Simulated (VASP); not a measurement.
The system is CoO.

```
CELL_PARAMETERS angstrom
2.65146 0.00000 0.00000
0.00000 2.65146 0.00000
0.00000 0.00000 2.65146
ATOMIC_POSITIONS crystal
Co 0.00000 0.00000 0.00000
O 0.50000 0.50000 0.50000
```

```yaml
Program: VASP 6.6.1
Task: relaxation of cell and atoms
Functional: r2SCAN
Potentials_or_basis: VASP PAW PBE potentials, release 64 (Co, O)
Cutoff: 660 eV
k_mesh: 7 × 7 × 7
Occupations: fermi-dirac, width 0.0175 eV
Spin: no spin polarisation
```

At the start: pressure -27.4 GPa; volume 9.32 Å³/atom.

Where does the relaxation end?

Over 3 steps the energy falls by 121.3 meV/atom and the volume is 8.09 Å³/atom (-13.2 %); space group Pm-3m (No. 221, to 0.1 Å) before and after.

The path:
| step | energy change (eV) | largest force (eV/Å) | pressure (GPa) | volume (Å³) |
| --- | --- | --- | --- | --- |
| 1 | 0.0000 | 0.0000 | -27.36 | 18.64 |
| 2 | -0.1052 | 0.0000 | 32.40 | 14.67 |
| 3 | -0.2426 | 0.0000 | -0.42 | 16.18 |

Final structure:
```
Co O
1.0
     2.52948    0.00000    0.00000
     0.00000    2.52948    0.00000
     0.00000    0.00000    2.52948
Co O
1 1
Cartesian
  0.0000 0.0000 0.0000
  1.2647 1.2647 1.2647
```

Caveat: the PAW data sets were made with another functional, which shifts forces and pressure a little; an odd number of electrons without spin polarisation forces a metal; a magnetic or distorted state may lie lower; the run has no spin polarisation.

Cost: the r2SCAN cell relaxation behind this (2 atoms in its input) took 1.8 min of wall time on one MPI rank of Intel Xeon 8481C. The command was `mpirun -np 1 vasp_std > vasp.out`. The host was shared with other jobs, which can slow a run.
